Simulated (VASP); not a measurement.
# TePb (Fm-3m) in VASP: notebook

Runs on TePb. Level: PBEsol. Tasks: single point, relaxation of cell and atoms.

All numbers are computed with VASP 6.6.1; they aren't measurements. Logs are shortened: lines on timing, memory, paths and dates and some standing lists are left out, and cuts for length are marked.

## Step 1: The cell of the first run

It takes space group Fm-3m (No. 225, cubic). The conventional cell has a = 6.446 Å, b = 6.446 Å, c = 6.446 Å, α = 90.00°, β = 90.00°, γ = 90.00°. Te (site symmetry m-3m) has 6 Pb at 3.22 Å within 4.2 Å. Pb (site symmetry m-3m) has 6 Te at 3.22 Å within 4.2 Å.

## Step 2: Single point, PBEsol

Contents of INCAR:

```
ALGO = Normal
EDIFF = 1E-7
ENCUT = 520
GGA = PS
ISIF = 2
ISMEAR = 0
LASPH = True
LCHARG = False
LREAL = False
LWAVE = False
NBANDS = 17
NELM = 80
PREC = Accurate
SIGMA = 0.02
```

Contents of KPOINTS:

```
k-points
0
Gamma
  6 6 6
```

Contents of POSCAR:

```
TePb
1.0
    0.0000000000      3.2227524997      3.2227524997
    3.2227524997      0.0000000000      3.2227524997
    3.2227524997      3.2227524997      0.0000000000
Te Pb
1 1
Direct
    0.0000000000      0.0000000000      0.0000000000
    0.5000000000      0.5000000000      0.5000000000
```

Potentials or basis: VASP PAW PBE potentials, release 64 (Te, Pb_d).

The run is started by

```
$ cat potpaw_PBE.64/Te/POTCAR potpaw_PBE.64/Pb_d/POTCAR > POTCAR
$ mpirun -np 1 vasp_std > vasp.out
```

OUTCAR:

```text
EDIFF = 1E-7
   ENCUT = 520
   GGA = PS
   ISIF = 2
   ISMEAR = 0
   LASPH = True
   LREAL = False
   NELM = 80
   PREC = Accurate

 ion  position               nearest neighbor table
   1  0.000  0.000  0.000-   2 3.22   2 3.22   2 3.22   2 3.22   2 3.22   2 3.22
   2  0.500  0.500  0.500-   1 3.22   1 3.22   1 3.22   1 3.22   1 3.22   1 3.22

  LATTYP: Found a face centered cubic cell.
 ALAT       =     6.4455049994

  Lattice vectors:

 A1 = (   0.0000000000,   3.2227524997,   3.2227524997)
 A2 = (   3.2227524997,   0.0000000000,   3.2227524997)
 A3 = (   3.2227524997,   3.2227524997,   0.0000000000)

Analysis of symmetry for initial positions (statically):
=====================================================================
 Subroutine PRICEL returns:
 Original cell was already a primitive cell.

 Routine SETGRP: Setting up the symmetry group for a
 face centered cubic supercell.

 Subroutine GETGRP returns: Found 48 space group operations
 (whereof 48 operations were pure point group operations)
 out of a pool of 48 trial point group operations.

The static configuration has the point symmetry O_h .

Analysis of symmetry for dynamics (positions and initial velocities):
=====================================================================
 Subroutine PRICEL returns:
 Original cell was already a primitive cell.

 Routine SETGRP: Setting up the symmetry group for a
 face centered cubic supercell.

 Subroutine GETGRP returns: Found 48 space group operations
 (whereof 48 operations were pure point group operations)
 out of a pool of 48 trial point group operations.

The dynamic configuration has the point symmetry O_h .

 Subroutine INISYM returns: Found 48 space group operations
 (whereof 48 operations are pure point group operations),
 and found     1 'primitive' translations

----------------------------------------------------------------------------------------

                                     Primitive cell

  volume of cell :      66.9439

  direct lattice vectors                    reciprocal lattice vectors
     0.000000000  3.222752500  3.222752500    -0.155146881  0.155146881  0.155146881
     3.222752500  0.000000000  3.222752500     0.155146881 -0.155146881  0.155146881
     3.222752500  3.222752500  0.000000000     0.155146881  0.155146881 -0.155146881

  length of vectors
     4.557660293  4.557660293  4.557660293     0.268722281  0.268722281  0.268722281

  position of ions in fractional coordinates (direct lattice)
     0.000000000  0.000000000  0.000000000
     0.500000000  0.500000000  0.500000000

[... 68 lines left out ...]
   LREAL  =      F    real-space projection
   EDIFFG = 0.1E-05   stopping-criterion for IOM
   NSW    =      0    number of steps for IOM
   IBRION =     -1    ionic relax: 0-MD 1-quasi-New 2-CG
   NFREE  =      0    steps in history (QN), initial steepest desc. (CG)
   ISIF   =      2    stress and relaxation
   ISYM   =      2    0-nonsym 1-usesym 2-fastsym
   POTIM  = 0.5000    time-step for ionic-motion
   TEBEG  =    0.0;   TEEND  =   0.0 temperature during run
   PSTRESS=    0.0 pullay stress
   NELECT =      20.0000    total number of electrons
   NUPDOWN=      -1.0000    fix difference up-down
   EMIN   =  10.00;   EMAX   =-10.00  energy-range for DOS
   EFERMI =   0.00;   METHOD = LEGACY
   ISMEAR =     0;   SIGMA  =   0.02  broadening in eV -4-tet -1-fermi 0-gaus
   EFERMI_NEDOS =   21; number of points for ismear=-14 and -15
   IALGO  =     38    algorithm
   IMIX   =      4    mixing-type and parameters
     AMIX     =   0.40;   BMIX     =  1.00
     AMIX_MAG =   1.60;   BMIX_MAG =  1.00
  volume/ion in A,a.u.               =      33.47       225.88
  Fermi-wavevector in a.u.,A,eV,Ry     =   1.094413  2.068141 16.296237  1.197740
  Thomas-Fermi vector in A             =   2.230717
   LORBIT       =      0    0 simple, 1 ext, 2 COOP (PROOUT), +10 PAW based schemes
   GGA     = PS    functional components
   LHFCALC =     F    Hartree Fock is set to
   AEXX    =    0.0000 exact exchange contribution
   IVDW    =     0    specifies the selected vdW correction
   LEPSILON=     F    determine dielectric tensor
   LRPA    =     F    only Hartree local field effects (RPA)
 non-spin polarized calculation
 Gauss-broadening in eV      SIGMA  =   0.02
  energy-cutoff  :      520.00
  volume of cell :       66.94
 maximum number of plane-waves:      1820
 NGX is ok and might be reduce to    36
   NGX = 17   NGY = 17   NGZ = 17

 number of electron      20.0000002 magnetization

 Free energy of the ion-electron system (eV)
  ---------------------------------------------------
  ext. energy  EPLUGINS =         0.00000000
  ---------------------------------------------------
  free energy    TOTEN  =        -8.26004599 eV

  energy without entropy =       -8.26004599  energy(sigma->0) =       -8.26004599

 E-fermi :   5.6969     XC(G=0):  -9.5050

 val. band max:        5.5598497897   @ k =   0.5000   0.0000   0.0000
 cond. band min:       6.2117284956   @ k =   0.5000   0.0000   0.0000
 fundamental gap:      0.6518787058
 Fermi energy:         5.6968965328

 k-point     1 :       0.0000    0.0000    0.0000
  band No.  band energies     occupation
      1     -11.0841      2.00000
      2     -11.0841      2.00000
      3     -11.0726      2.00000
      4     -11.0726      2.00000
      5     -11.0726      2.00000
      6      -6.5384      2.00000
[... 297 lines left out ...]
      4     -11.0551      2.00000
      5     -11.0450      2.00000
      6      -4.7016      2.00000
[... 9 lines left out ...]
     16      16.2996      0.00000
     17      17.1053      0.00000

------------------------ aborting loop because EDIFF is reached ----------------------------------------

  FORCE on cell =-STRESS in cart. coord.  units (eV):
  Direction    XX          YY          ZZ          XY          YZ          ZX
  --------------------------------------------------------------------------------------
  -------------------------------------------------------------------------------------
  Total       -0.0260014     -0.0260014     -0.0260014     -0.0000000      0.0000000     -0.0000000
  in kB       -0.6222946     -0.6222946     -0.6222946     -0.0000000      0.0000000     -0.0000000
  external PRESSURE =      -0.6222946 kB  Pullay stress =       0.0000000 kB

 VOLUME and BASIS-vectors are now :
 -----------------------------------------------------------------------------
  energy-cutoff  :      520.00
  volume of cell :       66.94
      direct lattice vectors                 reciprocal lattice vectors
     0.000000000  3.222752500  3.222752500    -0.155146881  0.155146881  0.155146881
     3.222752500  0.000000000  3.222752500     0.155146881 -0.155146881  0.155146881
     3.222752500  3.222752500  0.000000000     0.155146881  0.155146881 -0.155146881

 POSITION                                       TOTAL-FORCE (eV/Angst)
 -----------------------------------------------------------------------------------
      0.00000      0.00000      0.00000         0.000000     -0.000000     -0.000000
      3.22275      3.22275      3.22275         0.000000      0.000000      0.000000
 -----------------------------------------------------------------------------------
    total drift:                                0.000000      0.000000      0.000000

  FREE ENERGIE OF THE ION-ELECTRON SYSTEM (eV)
  ---------------------------------------------------
  free  energy   TOTEN  =        -8.2600459907 eV

  energy  without entropy=       -8.2600459907  energy(sigma->0) =       -8.26004599
```

OSZICAR:

```text
N       E                     dE             d eps       ncg     rms          rms(c)
DAV:   1     0.154539051557E+03    0.15454E+03   -0.90757E+03   544   0.114E+03
DAV:   2     0.215274219313E+01   -0.15239E+03   -0.14820E+03   564   0.299E+02
DAV:   3    -0.810671426287E+01   -0.10259E+02   -0.10214E+02   677   0.824E+01
DAV:   4    -0.836807030043E+01   -0.26136E+00   -0.26118E+00   710   0.149E+01
DAV:   5    -0.837817355230E+01   -0.10103E-01   -0.10103E-01   803   0.275E+00    0.348E+00
DAV:   6    -0.826572869437E+01    0.11244E+00   -0.23901E-01   795   0.373E+00    0.214E+00
DAV:   7    -0.825982194076E+01    0.59068E-02   -0.71127E-02   717   0.140E+00    0.873E-01
DAV:   8    -0.826010561221E+01   -0.28367E-03   -0.80260E-03   659   0.909E-01    0.132E-01
DAV:   9    -0.826004977890E+01    0.55833E-04   -0.10226E-03   818   0.327E-01    0.455E-02
DAV:  10    -0.826004461777E+01    0.51611E-05   -0.10382E-04   668   0.907E-02    0.216E-02
DAV:  11    -0.826004640271E+01   -0.17849E-05   -0.28229E-05   730   0.414E-02    0.176E-02
DAV:  12    -0.826004628527E+01    0.11743E-06   -0.17539E-06   603   0.842E-03    0.115E-02
DAV:  13    -0.826004599219E+01    0.29309E-06   -0.21266E-07   659   0.352E-03    0.589E-03
DAV:  14    -0.826004599065E+01    0.15334E-08   -0.29849E-07   550   0.510E-03
   1 F= -.82600460E+01 E0= -.82600460E+01  d E =-.847170E-24
```

Wall time 13 s (1 thread of AMD EPYC 9R45 (Zen 5), shared host); peak memory 0.17 GiB.

What came out:

| Quantity | Value |
| --- | --- |
| Free energy | -8.2600 eV |
| Pressure | -0.1 GPa |
| Band gap on the k mesh | 0.65 eV, direct |

Caveat: the PAW data sets were made with another functional, which shifts forces and pressure a little; spin-orbit coupling is left out, which moves the levels of the heavy elements. A k mesh can miss the band edges.

## Step 3: Relaxation of cell and atoms, PBEsol

This run uses another cell than the first one, of 34.99 Å³/atom, 1.045 times its volume.

Contents of INCAR:

```
  ALGO = Normal
  EDIFF = 1E-7
  EDIFFG = -0.005
  ENCUT = 600
  GGA = PS
  IBRION = 2
  ISIF = 3
  ISMEAR = 0
  LASPH = True
  LCHARG = False
  LREAL = False
  LWAVE = False
  NELM = 60
  NSW = 100
  PREC = Accurate
  SIGMA = 0.02
```

KPOINTS is that of step 2.

Contents of POSCAR:

```
TePb
1.0
    0.0000000000      3.2708968051      3.2708968051
    3.2708968051      0.0000000000      3.2708968051
    3.2708968051      3.2708968051      0.0000000000
Te Pb
1 1
Direct
    0.0000000000      0.0000000000      0.0000000000
    0.5000000000      0.5000000000      0.5000000000
```

Potentials or basis: VASP PAW PBE potentials, release 64 (Te, Pb_d).

The run is started by

```
$ cat potpaw_PBE.64/Te/POTCAR potpaw_PBE.64/Pb_d/POTCAR > POTCAR
$ mpirun -np 1 vasp_std > vasp.out
```

OUTCAR:

```text
EDIFF = 1E-7
   EDIFFG = -0.005
   ENCUT = 600
   GGA = PS
   IBRION = 2
   ISIF = 3
   ISMEAR = 0
   LASPH = True
   LREAL = False
   NELM = 60
   NSW = 100
   PREC = Accurate

 ion  position               nearest neighbor table
   1  0.000  0.000  0.000-   2 3.27   2 3.27   2 3.27   2 3.27   2 3.27   2 3.27
   2  0.500  0.500  0.500-   1 3.27   1 3.27   1 3.27   1 3.27   1 3.27   1 3.27

  LATTYP: Found a face centered cubic cell.
 ALAT       =     6.5417936102

  Lattice vectors:

 A1 = (   0.0000000000,   3.2708968051,   3.2708968051)
 A2 = (   3.2708968051,   0.0000000000,   3.2708968051)
 A3 = (   3.2708968051,   3.2708968051,   0.0000000000)

Analysis of symmetry for initial positions (statically):
=====================================================================
 Subroutine PRICEL returns:
 Original cell was already a primitive cell.

 Routine SETGRP: Setting up the symmetry group for a
 face centered cubic supercell.

 Subroutine GETGRP returns: Found 48 space group operations
 (whereof 48 operations were pure point group operations)
 out of a pool of 48 trial point group operations.

The static configuration has the point symmetry O_h .

Analysis of symmetry for dynamics (positions and initial velocities):
[... 147 lines left out ...]
  ---------------------------------------------------
  ext. energy  EPLUGINS =         0.00000000
  ---------------------------------------------------
  free energy    TOTEN  =        -8.24181080 eV

  energy without entropy =       -8.24181080  energy(sigma->0) =       -8.24181080

------------------------ aborting loop because EDIFF is reached ----------------------------------------

  FORCE on cell =-STRESS in cart. coord.  units (eV):
  Direction    XX          YY          ZZ          XY          YZ          ZX
  --------------------------------------------------------------------------------------
  -------------------------------------------------------------------------------------
  Total       -0.8035879     -0.8035879     -0.8035879      0.0000000      0.0000000     -0.0000000
  in kB      -18.3955793    -18.3955793    -18.3955793      0.0000000      0.0000000     -0.0000000
  external PRESSURE =     -18.3955793 kB  Pullay stress =       0.0000000 kB
[... 59 lines left out ...]
--------------------------------------- Ionic step        3  -------------------------------------------

 number of electron      19.9999998 magnetization

 Free energy of the ion-electron system (eV)
  ---------------------------------------------------
  ext. energy  EPLUGINS =         0.00000000
  ---------------------------------------------------
  free energy    TOTEN  =        -8.26034106 eV

  energy without entropy =       -8.26034106  energy(sigma->0) =       -8.26034106

 E-fermi :   5.6835     XC(G=0):  -9.5083

 val. band max:        5.5694667469   @ k =   0.5000   0.0000   0.0000
 cond. band min:       6.2197966380   @ k =   0.5000   0.0000   0.0000
 fundamental gap:      0.6503298911
 Fermi energy:         5.6834765757

 k-point     1 :       0.0000    0.0000    0.0000
  band No.  band energies     occupation
      1     -11.0760      2.00000
      2     -11.0760      2.00000
      3     -11.0643      2.00000
      4     -11.0643      2.00000
      5     -11.0643      2.00000
      6      -6.5351      2.00000
      7      -0.0252      2.00000
      8       4.2034      2.00000
      9       4.2034      2.00000
     10       4.2034      2.00000
     11       9.6349      0.00000
     12       9.6349      0.00000
     13       9.6349      0.00000
     14      11.3073      0.00000
[... 282 lines left out ...]
  FREE ENERGIE OF THE ION-ELECTRON SYSTEM (eV)
  ---------------------------------------------------
  free  energy   TOTEN  =        -8.2603410612 eV

  energy  without entropy=       -8.2603410612  energy(sigma->0) =       -8.26034106

 reached required accuracy - stopping structural energy minimisation
```

OSZICAR:

```text
N       E                     dE             d eps       ncg     rms          rms(c)
DAV:   1     0.152868751507E+03    0.15287E+03   -0.99429E+03   454   0.150E+03
DAV:   2     0.340903140984E+01   -0.14946E+03   -0.14670E+03   460   0.340E+02
DAV:   3    -0.808274009050E+01   -0.11492E+02   -0.11423E+02   598   0.967E+01
[... 28 lines left out ...]
DAV:   4    -0.826034553651E+01   -0.13125E-04   -0.35627E-04   454   0.205E-01    0.572E-02
DAV:   5    -0.826034229642E+01    0.32401E-05   -0.90962E-05   506   0.102E-01    0.168E-02
DAV:   6    -0.826034013183E+01    0.21646E-05   -0.88162E-06   586   0.523E-02    0.472E-03
DAV:   7    -0.826034100508E+01   -0.87325E-06   -0.48786E-07   448   0.885E-03    0.788E-04
DAV:   8    -0.826034106116E+01   -0.56077E-07   -0.13131E-08   224   0.164E-03
   3 F= -.82603411E+01 E0= -.82603411E+01  d E =-.185303E-01
```

It took 33 s on 1 thread of AMD EPYC 9R45 (Zen 5), shared host; peak memory 0.22 GiB.

Results:

| Item | Value |
| --- | --- |
| Free energy | -8.2603 eV |
| Relaxed volume | 33.45 Å³/atom |
| Relaxed cell | a = 4.557 Å, b = 4.557 Å, c = 4.557 Å, α = 60.00°, β = 60.00°, γ = 60.00° |
| Space group after relaxing (to 0.05 Å) | Fm-3m (No. 225) |
| Energy gained by relaxing | 9.3 meV/atom |
| Ionic steps | 3 |
| Pressure after relaxing | 0.0 GPa |
| Band gap on the k mesh | 0.65 eV, direct |

The path:
```csv
step,energy change (eV),largest force (eV/Å),pressure (GPa),volume (Å³)
1,0.0000,0.0000,-1.84,69.99
2,-0.0168,0.0000,0.63,66.00
3,-0.0185,0.0000,0.00,66.90
```

Final structure:
```yaml
crystal:
  lattice:
    - [0.00000, 3.22197, 3.22197]
    - [3.22197, 0.00000, 3.22197]
    - [3.22197, 3.22197, 0.00000]
  atoms:
    - { symbol: Te, position: [0.00000, 0.00000, 0.00000] }
    - { symbol: Pb, position: [0.50000, 0.50000, 0.50000] }
```

Caveat: the PAW data sets were made with another functional, which shifts forces and pressure a little; spin-orbit coupling is left out, which moves the levels of the heavy elements.
